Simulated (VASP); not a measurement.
# Ru (Im-3m) in VASP: a series of runs, part 2 of 2

VASP 6.6.1. The steps go on from the part before.

## Step 3: Single point, PBEsol (Zr replaced by Ru, lengths x 0.901, strained)

Input file INCAR:

```
SYSTEM = Ru
ALGO = Normal
EDIFF = 1E-6
ENCUT = 500
GGA = PS
GGA_COMPAT = .FALSE.
ISIF = 2
ISMEAR = 0
LASPH = .TRUE.
LCHARG = .FALSE.
LREAL = .FALSE.
LWAVE = .FALSE.
NBANDS = 13
NELM = 120
PREC = Accurate
SIGMA = 0.1
```

Input file KPOINTS:

```
k-points
0
G
  18 18 18
  0 0 0
```

Input file POSCAR:

```
Ru
1.0
   -1.6996367497      1.6996367497      1.6996367497
    1.6996367497     -1.6996367497      1.6996367497
    1.6996367497      1.6996367497     -1.6996367497
Ru
1
Direct
    0.0000000000      0.0000000000      0.0000000000
```

Potentials or basis: VASP PAW PBE potentials, release 64 (Ru_pv).

Started as:

```sh
> cat potpaw_PBE.64/Ru_pv/POTCAR > POTCAR
> mpirun -np 1 vasp_std > vasp.out
```

OUTCAR:

```text
SYSTEM = Ru
   EDIFF = 1E-6
   ENCUT = 500
   GGA = PS
   ISIF = 2
   ISMEAR = 0
   LASPH = .TRUE.
   LREAL = .FALSE.
   NELM = 120
   PREC = Accurate

 ion  position               nearest neighbor table
   1  0.000  0.000  0.000-

  LATTYP: Found a body centered cubic cell.
 ALAT       =     3.3992734994

  Lattice vectors:

 A1 = (  -1.6996367497,   1.6996367497,   1.6996367497)
 A2 = (   1.6996367497,  -1.6996367497,   1.6996367497)
 A3 = (   1.6996367497,   1.6996367497,  -1.6996367497)

Analysis of symmetry for initial positions (statically):
=====================================================================
 Subroutine PRICEL returns:
 Original cell was already a primitive cell.

 Routine SETGRP: Setting up the symmetry group for a
 body centered cubic supercell.

 Subroutine GETGRP returns: Found 48 space group operations
 (whereof 48 operations were pure point group operations)
 out of a pool of 48 trial point group operations.

The static configuration has the point symmetry O_h .

Analysis of symmetry for dynamics (positions and initial velocities):
=====================================================================
 Subroutine PRICEL returns:
 Original cell was already a primitive cell.

 Routine SETGRP: Setting up the symmetry group for a
 body centered cubic supercell.

 Subroutine GETGRP returns: Found 48 space group operations
 (whereof 48 operations were pure point group operations)
 out of a pool of 48 trial point group operations.

The dynamic configuration has the point symmetry O_h .

 Subroutine INISYM returns: Found 48 space group operations
 (whereof 48 operations are pure point group operations),
 and found     1 'primitive' translations

----------------------------------------------------------------------------------------

                                     Primitive cell

  volume of cell :      19.6394

[... 108 lines left out ...]
  Fermi-wavevector in a.u.,A,eV,Ry     =   1.462429  2.763590 29.098753  2.138698
  Thomas-Fermi vector in A             =   2.578643
   LORBIT       =      0    0 simple, 1 ext, 2 COOP (PROOUT), +10 PAW based schemes
   GGA     = PS    functional components
   LHFCALC =     F    Hartree Fock is set to
   AEXX    =    0.0000 exact exchange contribution
   IVDW    =     0    specifies the selected vdW correction
   LEPSILON=     F    determine dielectric tensor
   LRPA    =     F    only Hartree local field effects (RPA)
 non-spin polarized calculation
 Gauss-broadening in eV      SIGMA  =   0.10
  energy-cutoff  :      500.00
  volume of cell :       19.64
 maximum number of plane-waves:       531
 NGX is ok and might be reduce to    24
   NGX = 11   NGY = 11   NGZ = 11

 number of electron      14.0000000 magnetization

 Free energy of the ion-electron system (eV)
  ---------------------------------------------------
  ext. energy  EPLUGINS =         0.00000000
  ---------------------------------------------------
  free energy    TOTEN  =        -8.29856299 eV

  energy without entropy =       -8.28136981  energy(sigma->0) =       -8.28996640

 E-fermi :   7.1274     XC(G=0): -12.1018

 val. band max:        7.1271201076   @ k =   0.2222   0.1667   0.1111
 cond. band min:       7.1289744247   @ k =   0.1111   0.0556  -0.0000
 fundamental gap:      0.0018543172
 Fermi energy:         7.1274079864

 k-point     1 :       0.0000    0.0000    0.0000
  band No.  band energies     occupation
      1     -35.1707      2.00000
      2     -35.1707      2.00000
      3     -35.1707      2.00000
      4       1.1335      2.00000
      5       5.4332      2.00000
      6       5.4332      2.00000
      7       5.4332      2.00000
      8       7.0939      1.36428
      9       7.0939      1.36428
     10      18.1290      0.00000
     11      23.5524      0.00000
     12      23.5524      0.00000
     13      23.5524      0.00000
[... 354 lines left out ...]
  band No.  band energies     occupation
      1     -35.4526      2.00000
      2     -35.2823      2.00000
      3     -35.1827      2.00000
      4       3.4728      2.00000
      5       4.4802      2.00000
      6       6.5168      2.00000
      7       7.0031      1.92115
      8       7.6389      0.00000
      9       9.5857      0.00000
     10      14.3936      0.00000
     11      18.1300      0.00000
     12      19.5363      0.00000
     13      21.3305      0.00000

 [... further k-points ...]
[... 5 lines left out ...]
  --------------------------------------------------------------------------------------
  -------------------------------------------------------------------------------------
  Total       -5.6430364     -5.6430364     -5.6430364      0.0000000      0.0000000      0.0000000
  in kB     -460.3573749   -460.3573749   -460.3573749      0.0000000      0.0000000      0.0000000
  external PRESSURE =    -460.3573749 kB  Pullay stress =       0.0000000 kB

 VOLUME and BASIS-vectors are now :
 -----------------------------------------------------------------------------
  energy-cutoff  :      500.00
  volume of cell :       19.64
      direct lattice vectors                 reciprocal lattice vectors
    -1.699636750  1.699636750  1.699636750     0.000000000  0.294180507  0.294180507
     1.699636750 -1.699636750  1.699636750     0.294180507  0.000000000  0.294180507
     1.699636750  1.699636750 -1.699636750     0.294180507  0.294180507  0.000000000

 POSITION                                       TOTAL-FORCE (eV/Angst)
 -----------------------------------------------------------------------------------
      0.00000      0.00000      0.00000         0.000000     -0.000000      0.000000
 -----------------------------------------------------------------------------------
    total drift:                                0.000000      0.000000      0.000000

  FREE ENERGIE OF THE ION-ELECTRON SYSTEM (eV)
  ---------------------------------------------------
  free  energy   TOTEN  =        -8.2985629866 eV

  energy  without entropy=       -8.2813698097  energy(sigma->0) =       -8.28996640
```

OSZICAR:

```text
N       E                     dE             d eps       ncg     rms          rms(c)
DAV:   1     0.100517105439E+03    0.10052E+03   -0.82781E+03  5123   0.105E+03
DAV:   2    -0.785472001678E+01   -0.10837E+03   -0.10418E+03  5570   0.299E+02
DAV:   3    -0.908803278075E+01   -0.12333E+01   -0.12241E+01  5905   0.352E+01
DAV:   4    -0.909210752623E+01   -0.40747E-02   -0.40747E-02  5485   0.224E+00
DAV:   5    -0.909213832367E+01   -0.30797E-04   -0.30797E-04  5965   0.180E-01    0.685E+00
DAV:   6    -0.830967608586E+01    0.78246E+00   -0.20647E+00  5170   0.157E+01    0.949E-01
DAV:   7    -0.830147639068E+01    0.81997E-02   -0.12657E-02  5515   0.118E+00    0.558E-01
DAV:   8    -0.829854022685E+01    0.29362E-02   -0.31125E-03  5270   0.721E-01    0.291E-02
DAV:   9    -0.829855722558E+01   -0.16999E-04   -0.36139E-05  5715   0.729E-02    0.180E-02
DAV:  10    -0.829856294467E+01   -0.57191E-05   -0.37897E-06  5325   0.195E-02    0.770E-04
DAV:  11    -0.829856298661E+01   -0.41939E-07   -0.11484E-08  2735   0.117E-03
   1 F= -.82985630E+01 E0= -.82899664E+01  d E =-.171932E-01
```

stdout:

```text
POSCAR found type information on POSCAR Ru
 POSCAR found :  1 types and       1 ions
 scaLAPACK will be used
 -----------------------------------------------------------------------------
|                                                                             |
|                                                                             |
|     You enforced a specific xc type in the INCAR file but a different       |
|     I HOPE YOU KNOW WHAT YOU ARE DOING!                                     |
|                                                                             |
 -----------------------------------------------------------------------------

 LDA part: xc-table for (Slater+PW92), standard interpolation
 POSCAR, INCAR and KPOINTS ok, starting setup
 FFT: planning ... GRIDC
 FFT: planning ... GRID_SOFT
 FFT: planning ... GRID
 WAVECAR not read
 entering main loop
```

Wall time 23 s (1 thread of Intel Xeon Platinum 8488C (Sapphire Rapids), shared host); peak memory 0.17 GiB.

Results:

```yaml
Free_energy: -8.2986 eV
Pressure: -46.0 GPa
Band_gap_on_the_k_mesh: zero (band 7 reaches 8.17 eV, above the bottom of band 8 at 6.04 eV)
```

Caveat: the cell differs from its parent crystal (Zr replaced by Ru, lengths x 0.901, strained); the PAW data sets were made with another functional, which shifts forces and pressure a little.
